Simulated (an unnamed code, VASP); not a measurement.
# Two plane-wave programs on InSb3

```
CELL_PARAMETERS angstrom
-4.73348 0.00000 0.00000
0.00000 4.73348 4.73348
0.00000 4.73348 -4.73348
ATOMIC_POSITIONS crystal
In 0.02913 0.00000 0.00000
In 0.02913 0.50000 0.50000
Sb 0.50655 0.75000 0.25000
Sb 0.50655 0.25000 0.75000
Sb 0.95944 0.50000 0.00000
Sb 0.95944 0.00000 0.50000
Sb 0.50655 0.75000 0.75000
Sb 0.50655 0.25000 0.25000
```

Change from the starting cell: mode 1 frozen in at +0.000 Å and mode 2 at -0.192 Å (largest displacements).

Alike in both runs: task single point; functional PBE; dispersion D3(BJ); k mesh 8 × 6 × 6; occupations gaussian, width 0.15 eV; no spin polarisation.

|  | VASP | unnamed code |
| --- | --- | --- |
| version | VASP 6.6.1 | unnamed code |
| potentials or method | VASP PAW PBE potentials, release 64 (In_d, Sb) | scalar-relativistic, plane waves, PAW |
| plane-wave cutoff (eV) | 500 | 420 |
| valence electrons in the cell | 56 | 116 |

```tsv
	VASP	unnamed code	unnamed code less VASP
gap on the k mesh at the Fermi level (eV)	none	none	-
pressure (GPa)	0.4	0.5	+0.08
traceless stress, the component that is largest in VASP (GPa)	-0.22	-0.22	-0.001
rms of the force components (eV/Å)	0.017	0.016	-0.0012
```

Atom by atom the forces differ by 0.001 eV/Å (rms over components). A gap of «none» marks a metal or a gap that the smearing closes. VASP's potentials hold 56 valence electrons a cell and the unnamed code's 116, so a difference there can come from the potentials and not from the codes.

Neither program's run includes spin-orbit coupling.

Cost of the runs:

|  | VASP | unnamed code |
| --- | --- | --- |
| wall time | not given | 15 s |
| run on | 1 core | 4 threads |
| processor | virtual AMD Turin | Arm Neoverse V2 |
| launch command | `mpirun -np 1 vasp_std > vasp.out` | `dft run input.yaml --threads 4 --pin off --max-ram 8192MiB --backend cpu --events-out ev --progress --plain --runs-dir out` |

Each time is that of a single run on a host shared with other jobs, which can slow it. A time includes anything else that the run computed. The unnamed code was a development build.
